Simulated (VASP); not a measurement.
Input of a VASP 6.6.1 run:

Contents of INCAR:

```
SYSTEM = TiBrF3
PREC = Accurate
ENCUT = 600
EDIFF = 1E-6
ISMEAR = 0
SIGMA = 0.15
LREAL = .FALSE.
LASPH = .TRUE.
NELM = 200
ALGO = Normal
ISIF = 2
LWAVE = .FALSE.
LCHARG = .TRUE.
ISPIN = 2
MAGMOM = 1 0 0 0 0
LORBIT = 11
LMAXMIX = 4
GGA = PE
LELF = .TRUE.
LVHAR = .TRUE.
NBANDS = 32
GGA_COMPAT = .FALSE.
```

The input KPOINTS:

```
Automatic mesh
0
G
  3 3 3
  0 0 0
```

Contents of POSCAR:

```
TiBrF3
1.0
    4.1096809275      0.0000000000      0.0000000000
    0.0000000000      4.1096809275      0.0000000000
    0.0000000000      0.0000000000      4.1096809275
Ti Br F
1 1 3
Direct
    0.0000000000      0.0000000000      0.0000000000
    0.5000000000      0.5000000000      0.5000000000
    0.5000000000      0.0000000000      0.0000000000
    0.0000000000      0.5000000000      0.0000000000
    0.0000000000      0.0000000000      0.5000000000
```

Potentials or basis: VASP PAW PBE potentials, release 64 (Ti_sv, Br, F).

Command:

```console
$ cat potpaw_PBE.64/Ti_sv/POTCAR potpaw_PBE.64/Br/POTCAR potpaw_PBE.64/F/POTCAR > POTCAR
$ mpirun -np 1 vasp_std > vasp.out
```

(1) What does it give for the site moments?

(2) What does it give for the pressure?

(3) Estimate the net moment.

Answers

(1) Ti -0.11; Br -0.01; F +0.00 μB.

(2) -1.8 GPa.

(3) -0.13 μB per cell.

Caveat: the k points lie up to 0.51 Å⁻¹ apart.

The PBE single point behind this (5 atoms in its input) took 78 s of wall time on one MPI rank of Intel Xeon (Emerald Rapids). The host was shared with other jobs.
